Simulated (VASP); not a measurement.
# Si2C3 in VASP: further runs

Si2C3 is run at these levels: PBE; tasks: single point.

All numbers are computed with VASP 6.6.1; they aren't measurements. Logs are shortened: lines on timing, memory, paths and dates and some standing lists are left out, and cuts for length are marked.

## Step 1: The cell of the first run

The typed cell holds 10 atoms: a = 2.814 Å, b = 2.812 Å, c = 17.449 Å, α = 90.02°, β = 90.00°, γ = 120.02°.

## Step 2: Single point, PBE

The input, INCAR:

```
ALGO = Normal ; EDIFF = 1E-7
ENCUT = 520 ; GGA = PE
ISIF = 2 ; ISMEAR = 0
LASPH = True ; LCHARG = True
LELF = True ; LREAL = False
LVHAR = True ; LWAVE = False
NBANDS = 31 ; NELM = 60
PREC = Accurate ; SIGMA = 0.2
```

The input, KPOINTS:

```
k-points
0
Gamma
  12 12 2
```

The input, POSCAR:

```
Si2C3
1.0
    2.8142476722      0.0001148942      0.0000322077
   -1.4070132014      2.4349394274     -0.0005670448
    0.0002064345     -0.0040870118     17.4489779288
Si C
4 6
Direct
    1.0001257153      1.0002189912      0.4266329850
    1.0000472628      0.0001611633      0.9266189831
   -0.0003961249     -0.0000598407      0.0733799526
    0.0001282524     -0.0003166311      0.5733683975
   -0.0001925866      0.0000473140      0.1768760584
    0.0002104495     -0.0001206835      0.6768600024
    0.9999514543      1.0000336472      0.2500082404
    1.0000674700      0.9999167028      0.7499914843
    0.9999965493      1.0001025588      0.3231403284
    1.0000615579      1.0000167780      0.8231235676
```

Potentials or basis: VASP PAW PBE potentials, release 64 (Si, C).

Command:

```bash
cat potpaw_PBE.64/Si/POTCAR potpaw_PBE.64/C/POTCAR > POTCAR
mpirun -np 1 vasp_std > vasp.out
```

OUTCAR:

```text
EDIFF = 1E-7
   ENCUT = 520
   GGA = PE
   ISIF = 2
   ISMEAR = 0
   LASPH = True
   LREAL = False
   NELM = 60
   PREC = Accurate

 ion  position               nearest neighbor table
   1  0.000  0.000  0.427-   9 1.81   4 2.56
   2  0.000  0.000  0.927-  10 1.81   3 2.56
   3  1.000  1.000  0.073-   5 1.81   2 2.56
   4  0.000  1.000  0.573-   6 1.81   1 2.56
   5  1.000  0.000  0.177-   7 1.28   3 1.81
   6  0.000  1.000  0.677-   8 1.28   4 1.81
   7  1.000  0.000  0.250-   9 1.28   5 1.28
   8  0.000  1.000  0.750-   6 1.28  10 1.28
   9  1.000  0.000  0.323-   7 1.28   1 1.81
  10  0.000  0.000  0.823-   8 1.28   2 1.81

  LATTYP: Found a base centered monoclinic cell.
 ALAT       =    35.2383420717
 B/A-ratio  =     0.0798632259
 C/A-ratio  =     0.4951702431
 COS(beta)  =    -0.9904041259

  Lattice vectors:

 A1 = (   1.4070280363,   2.4391413334, -17.4495127659)
 A2 = (  -1.4072196359,   2.4390264392, -17.4495449736)
 A3 = (   0.0002064345,  -0.0040870118,  17.4489779288)

Analysis of symmetry for initial positions (statically):
=====================================================================
 Subroutine PRICEL returns:
 Original cell was already a primitive cell.

 Routine SETGRP: Setting up the symmetry group for a
 base centered monoclinic supercell.

 Subroutine GETGRP returns: Found  1 space group operations
 (whereof  1 operations were pure point group operations)
 out of a pool of  4 trial point group operations.

The static configuration has the point symmetry C_1 .

Analysis of symmetry for dynamics (positions and initial velocities):
=====================================================================
 Subroutine PRICEL returns:
 Original cell was already a primitive cell.

 Routine SETGRP: Setting up the symmetry group for a
 base centered monoclinic supercell.

 Subroutine GETGRP returns: Found  1 space group operations
 (whereof  1 operations were pure point group operations)
 out of a pool of  4 trial point group operations.

The dynamic configuration has the point symmetry C_1 .

 Subroutine INISYM returns: Found  1 space group operations
 (whereof  1 operations are pure point group operations),
 and found     1 'primitive' translations

[... 115 lines left out ...]
   NFREE  =      0    steps in history (QN), initial steepest desc. (CG)
   ISIF   =      2    stress and relaxation
   ISYM   =      2    0-nonsym 1-usesym 2-fastsym
   POTIM  = 0.5000    time-step for ionic-motion
   TEBEG  =    0.0;   TEEND  =   0.0 temperature during run
   PSTRESS=    0.0 pullay stress
   NELECT =      40.0000    total number of electrons
   NUPDOWN=      -1.0000    fix difference up-down
   EMIN   =  10.00;   EMAX   =-10.00  energy-range for DOS
   EFERMI =   0.00;   METHOD = LEGACY
   ISMEAR =     0;   SIGMA  =   0.20  broadening in eV -4-tet -1-fermi 0-gaus
   EFERMI_NEDOS =   21; number of points for ismear=-14 and -15
   IALGO  =     38    algorithm
   IMIX   =      4    mixing-type and parameters
     AMIX     =   0.40;   BMIX     =  1.00
     AMIX_MAG =   1.60;   BMIX_MAG =  1.00
  volume/ion in A,a.u.               =      11.96        80.69
  Fermi-wavevector in a.u.,A,eV,Ry     =   1.136452  2.147584 17.572253  1.291524
  Thomas-Fermi vector in A             =   2.273157
   LORBIT       =      0    0 simple, 1 ext, 2 COOP (PROOUT), +10 PAW based schemes
   GGA     = PE    functional components
   LHFCALC =     F    Hartree Fock is set to
   AEXX    =    0.0000 exact exchange contribution
   IVDW    =     0    specifies the selected vdW correction
   LEPSILON=     F    determine dielectric tensor
   LRPA    =     F    only Hartree local field effects (RPA)
 non-spin polarized calculation
 Gauss-broadening in eV      SIGMA  =   0.20
  energy-cutoff  :      520.00
  volume of cell :      119.57
 maximum number of plane-waves:      3252
 NGX is ok and might be reduce to    24

 number of electron      39.9999998 magnetization

 Free energy of the ion-electron system (eV)
  ---------------------------------------------------
  ext. energy  EPLUGINS =         0.00000000
  ---------------------------------------------------
  free energy    TOTEN  =       -65.55169377 eV

  energy without entropy =      -65.49256373  energy(sigma->0) =      -65.52212875

 E-fermi :   6.1707     XC(G=0): -10.6804

 val. band max:        6.1676545438   @ k =  -0.3333   0.3333  -0.0000
 cond. band min:       6.1736093898   @ k =   0.0000   0.3333   0.0000
 fundamental gap:      0.0059548459
 Fermi energy:         6.1706759274

 k-point     1 :       0.0000    0.0000    0.0000
  band No.  band energies     occupation
      1     -10.3543      2.00000
      2     -10.3420      2.00000
      3      -8.0116      2.00000
      4      -7.8283      2.00000
      5      -6.3637      2.00000
      6      -5.3116      2.00000
[... 805 lines left out ...]
     30      11.2266      0.00000
     31      12.0145      0.00000

 [... further k-points ...]

------------------------ aborting loop because EDIFF is reached ----------------------------------------

  FORCE on cell =-STRESS in cart. coord.  units (eV):
  Direction    XX          YY          ZZ          XY          YZ          ZX
  --------------------------------------------------------------------------------------
  -------------------------------------------------------------------------------------
  Total       -0.0574652     -0.0401547     -0.0818681     -0.0008322      0.0147810     -0.0008580
  in kB       -0.7699889     -0.5380424     -1.0969696     -0.0111512      0.1980541     -0.0114969
  external PRESSURE =      -0.8016670 kB  Pullay stress =       0.0000000 kB

 VOLUME and BASIS-vectors are now :
 -----------------------------------------------------------------------------
  energy-cutoff  :      520.00
  volume of cell :      119.57
      direct lattice vectors                 reciprocal lattice vectors
     2.814247672  0.000114894  0.000032208     0.355326369  0.205322938  0.000043888
    -1.407013201  2.434939427 -0.000567045    -0.000016767  0.410678168  0.000096192
     0.000206435 -0.004087012 17.448977929    -0.000000656  0.000012967  0.057309950

 POSITION                                       TOTAL-FORCE (eV/Angst)
 -----------------------------------------------------------------------------------
      0.00013     -0.00121      7.44431        -0.000023     -0.000132     -0.015237
      0.00010     -0.00339     16.16855         0.000057     -0.000111     -0.015206
      1.40622      2.43461      1.27987         0.000304      0.000080      0.015258
     -1.40609      2.43183     10.00413        -0.000020      0.000266      0.014628
      2.81368     -0.00049      3.08634         0.000776     -0.000201     -0.032791
     -1.40611      2.43188     11.80995        -0.001117     -0.000019     -0.032285
      2.81412     -0.00082      4.36242        -0.001119      0.000586      0.000593
     -1.40655      2.43167     13.08602         0.000838      0.000542      0.000517
      2.81416     -0.00096      5.63850         0.000599     -0.000563      0.031643
      0.00032     -0.00332     14.36266        -0.000293     -0.000447      0.032881
 -----------------------------------------------------------------------------------
    total drift:                                0.000001     -0.000002      0.000193

  FREE ENERGIE OF THE ION-ELECTRON SYSTEM (eV)
  ---------------------------------------------------
  free  energy   TOTEN  =       -65.5516937681 eV

  energy  without entropy=      -65.4925637343  energy(sigma->0) =      -65.52212875
```

stdout:

```text
POSCAR found type information on POSCAR SiC
 POSCAR found :  2 types and      10 ions
 scaLAPACK will be used
 -----------------------------------------------------------------------------
|                                                                             |
|           W    W    AA    RRRRR   N    N  II  N    N   GGGG   !!!           |
|           W    W   A  A   R    R  NN   N  II  NN   N  G    G  !!!           |
[... 18 lines left out ...]
 -----------------------------------------------------------------------------

 LDA part: xc-table for (Slater+PW92), standard interpolation
 POSCAR, INCAR and KPOINTS ok, starting setup
 FFT: planning ... GRIDC
 FFT: planning ... GRID_SOFT
 FFT: planning ... GRID
 WAVECAR not read
 entering main loop
```

It took 8.2 min on 1 thread of AMD EPYC 9R45 (Zen 5), shared host; peak memory 0.51 GiB.

Results:

* Free energy: -65.5517 eV
* Pressure: -0.1 GPa
* Largest force: 0.033 eV/Å
* Band gap on the k mesh: zero (bands 20 and 21 overlap by 4.59 eV)

Forces on the atoms (eV/Å):
```
Si   0.000  0.000 -0.015
Si   0.000  0.000 -0.015
Si   0.000  0.000  0.015
Si   0.000  0.000  0.015
C    0.001  0.000 -0.033
C   -0.001  0.000 -0.032
C   -0.001  0.001  0.001
C    0.001  0.001  0.001
C    0.001 -0.001  0.032
C    0.000  0.000  0.033
```

Levels at points of the mesh, in eV from the Fermi level:
| k point | band 18 | band 19 | band 20 | band 21 | band 22 | band 23 |
| --- | --- | --- | --- | --- | --- | --- |
| (0.00, 0.00, 0.00) | 2.24 | 2.41 | 2.42 | 2.42 | 2.43 | 7.20 |
| (0.50, 0.00, 0.00) | -2.31 | -2.17 | -0.57 | -0.20 | 0.02 | 1.00 |
| (0.00, 0.50, 0.00) | -2.32 | -2.17 | -0.57 | -0.19 | 0.03 | 0.99 |
| (0.50, 0.50, 0.00) | -2.32 | -2.17 | -0.57 | -0.20 | 0.02 | 1.00 |
| (0.00, 0.00, 0.50) | 2.06 | 2.42 | 2.42 | 2.42 | 2.42 | 7.31 |
| (0.50, 0.00, 0.50) | -2.32 | -1.31 | -1.31 | -0.09 | -0.09 | 1.02 |
| (0.00, 0.50, 0.50) | -2.33 | -1.31 | -1.31 | -0.08 | -0.08 | 1.01 |
| (0.50, 0.50, 0.50) | -2.32 | -1.31 | -1.31 | -0.09 | -0.09 | 1.02 |

## Step 3: Single point, PBE, collinear spin

The input, INCAR:

```
  PREC = Accurate
  ENCUT = 600
  EDIFF = 1E-6
  ISMEAR = 0
  SIGMA = 0.1
  LREAL = F
  LASPH = T
  NELM = 200
  ALGO = Normal
  ISIF = 2
  LWAVE = F
  LCHARG = T
  ISPIN = 2
  MAGMOM = 0 0 1 1 1
  LORBIT = 11
  GGA = PE
  LELF = T
  LVHAR = T
  NBANDS = 22
  GGA_COMPAT = F
```

The input, KPOINTS:

```
Automatic mesh
0
Gamma
  6 6 2
```

The input, POSCAR:

```
Si2C3
1.0
    2.5676600600      0.0000000000      0.0000000000
   -1.2838300300      2.2236588400      0.0000000000
    0.0000000000      0.0000000000     12.0559103100
Si C
2 3
Direct
    0.0000000000      0.0000000000      0.9000000000
    0.0000000000      0.0000000000      0.1000000000
    0.0000000000      0.0000000000      0.3000000000
    0.0000000000      0.0000000000      0.5000000000
    0.0000000000      0.0000000000      0.7000000000
```

Potentials or basis: VASP PAW PBE potentials, release 64 (Si, C).

Command:

```bash
cat potpaw_PBE.64/Si/POTCAR potpaw_PBE.64/C/POTCAR > POTCAR
mpirun -np 1 vasp_std > vasp.out
```

Wall time 60 s (1 thread of Intel Xeon 8481C, shared host); peak memory 0.27 GiB.

The run converged. Its results:

```
Free energy                                           : -22.9043 eV
Pressure                                              : -19.5 GPa
Largest force                                         : 2.285 eV/Å
Band gap on the k mesh                                : zero (filled and empty bands overlap)
Net moment                                            : 0.00 μB per cell
Valence electrons inside the program's atomic spheres : Si 1.59; C 1.97, 1.92 (each value once)
```

Forces in eV/Å, atoms in the order of the input:
```
Si   0.000  0.000 -2.285
Si   0.000  0.000  2.285
C    0.000  0.000 -0.109
C    0.000  0.000  0.000
C    0.000  0.000  0.109
```

Stress tensor (GPa, compression positive):
```
-18.98   0.00   0.00
  0.00 -18.98   0.00
  0.00   0.00 -20.60
```

Levels at points of the mesh, in eV from the Fermi level:
Spin up:
```tsv
k point	band 6	band 7	band 8	band 9	band 10	band 11	band 12	band 13	band 14	band 15
(0.00, 0.00, 0.00)	-5.06	-3.83	0.41	0.93	4.21	4.21	4.52	4.52	4.80	4.80
(0.50, 0.00, 0.00)	-4.81	-3.82	-3.70	-2.71	-2.36	-0.58	-0.39	2.50	2.85	3.27
(0.00, 0.00, 0.50)	-5.74	-2.02	-1.97	2.58	4.21	4.21	4.52	4.52	4.77	4.80
(0.50, 0.00, 0.50)	-4.85	-3.51	-3.32	-3.23	-2.09	-1.73	1.33	1.83	2.51	2.85
```
Spin down:
| k point | band 8 | band 9 | band 10 | band 11 | band 12 | band 13 |
| --- | --- | --- | --- | --- | --- | --- |
| (0.00, 0.00, 0.00) | 0.41 | 0.93 | 4.21 | 4.21 | 4.52 | 4.52 |
| (0.50, 0.00, 0.00) | -3.70 | -2.71 | -2.36 | -0.58 | -0.39 | 2.51 |
| (0.00, 0.00, 0.50) | -1.97 | 2.58 | 4.21 | 4.21 | 4.52 | 4.52 |
| (0.50, 0.00, 0.50) | -3.32 | -3.23 | -2.09 | -1.73 | 1.33 | 1.83 |

Caveat: the k points lie up to 0.47 Å⁻¹ apart, too coarse for converged energies and pressures of a metal; forces of over 1 eV/Å act on the atoms, so gaps and moduli don't describe the material at rest.

The gap in the log of VASP goes by the Fermi energy; the results here count the filled bands.